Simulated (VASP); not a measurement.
Input of a VASP 6.6.1 run:

The input INCAR:

```
  PREC = Accurate
  ENCUT = 500
  EDIFF = 1E-6
  ISMEAR = 0
  SIGMA = 0.1
  LREAL = F
  LASPH = T
  NELM = 120
  ALGO = Normal
  ISIF = 2
  LWAVE = F
  LCHARG = F
  GGA = PE
  NBANDS = 66
  GGA_COMPAT = F
```

File KPOINTS:

```
regular mesh
0
Gamma
  4 4 1
```

Contents of POSCAR:

```
Zn5CdTe6
1.0
    4.4148632000      0.0000000000      0.0000000000
    0.0000000000      4.4148632000      0.0000000000
    0.0000000000      0.0000000000     18.8093430000
Zn Cd Te
5 1 6
Direct
    0.5000000000      0.5000000000      0.1752640000
    0.0000000000      0.0000000000      0.3376370000
    0.5000000000      0.5000000000      0.5000000000
    0.0000000000      0.0000000000      0.6623630000
    0.5000000000      0.5000000000      0.8247360000
    0.0000000000      0.0000000000      0.0000000000
    0.5000000000      0.0000000000      0.2564800000
    0.0000000000      0.5000000000      0.4188180000
    0.5000000000      0.0000000000      0.5811820000
    0.0000000000      0.5000000000      0.7435200000
    0.5000000000      0.0000000000      0.9053910000
    0.0000000000      0.5000000000      0.0946090000
```

Potentials or basis: VASP PAW PBE potentials, release 64 (Zn, Cd, Te).

The run is started by

```console
$ cat potpaw_PBE.64/Zn/POTCAR potpaw_PBE.64/Cd/POTCAR potpaw_PBE.64/Te/POTCAR > POTCAR
$ mpirun -np 1 vasp_std > vasp.out
```

Task: Predict the pressure.

Result: 0.2 GPa.

Task: Estimate the largest force.

Result: 0.013 eV/Å.

Stress tensor (GPa, compression positive):
```
 0.27  0.00  0.00
 0.00  0.27  0.00
 0.00  0.00 -0.05
```

Time and hardware: the PBE single point behind this (12 atoms in its input) took 5 min of wall time on one MPI rank of Intel Xeon (Emerald Rapids). The host was shared, so the time is rough.
